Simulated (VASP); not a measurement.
Crystal: Ni.

```
Ni
1.0
    -1.39845    1.39845    1.39845
     1.39845   -1.39845    1.39845
     1.39845    1.39845   -1.39845
Ni
1
Direct
  0.00000 0.00000 0.00000
```

```yaml
Program: VASP 6.6.1
Task: relaxation of cell and atoms
Functional: r2SCAN
Potentials_or_basis: VASP PAW PBE potentials, release 64 (Ni)
Cutoff: 600 eV
k_mesh: 16 × 16 × 16
Occupations: fermi-dirac, width 0.1 eV
Spin: no spin polarisation
```

At the start: pressure -8.5 GPa; volume 10.94 Å³/atom.

**Question.** Where does the relaxation end?

**Answer.** Over 3 steps the energy falls by 12.7 meV/atom and the volume is 10.49 Å³/atom (-4.2 %); space group Im-3m (No. 229, to 0.05 Å).

Step by step:
```csv
step,energy change (eV),largest force (eV/Å),pressure (GPa),volume (Å³)
1,0.0000,0.0000,-8.50,10.94
2,0.0010,0.0000,10.49,10.05
3,-0.0127,0.0000,-0.04,10.49
```

Final structure:
```cif
data_structure
_symmetry_space_group_name_H-M 'P 1'
_symmetry_Int_Tables_number 1
_cell_length_a 2.3882
_cell_length_b 2.3882
_cell_length_c 2.3882
_cell_angle_alpha 109.471
_cell_angle_beta 109.471
_cell_angle_gamma 109.471
_cell_volume 10.49
loop_
_atom_site_label
_atom_site_type_symbol
_atom_site_fract_x
_atom_site_fract_y
_atom_site_fract_z
_atom_site_occupancy
Ni1 Ni 0.00000 0.00000 0.00000 1
```

Caveat: the PAW data sets were made with another functional, which shifts forces and pressure a little; the run has no spin polarisation.

The r2SCAN cell relaxation behind this took 4 min (wall time) on one MPI rank of AMD EPYC 7R43 (Zen 3). Command: `mpirun -np 1 vasp_std > vasp.out`. The host was shared, so the time is rough.
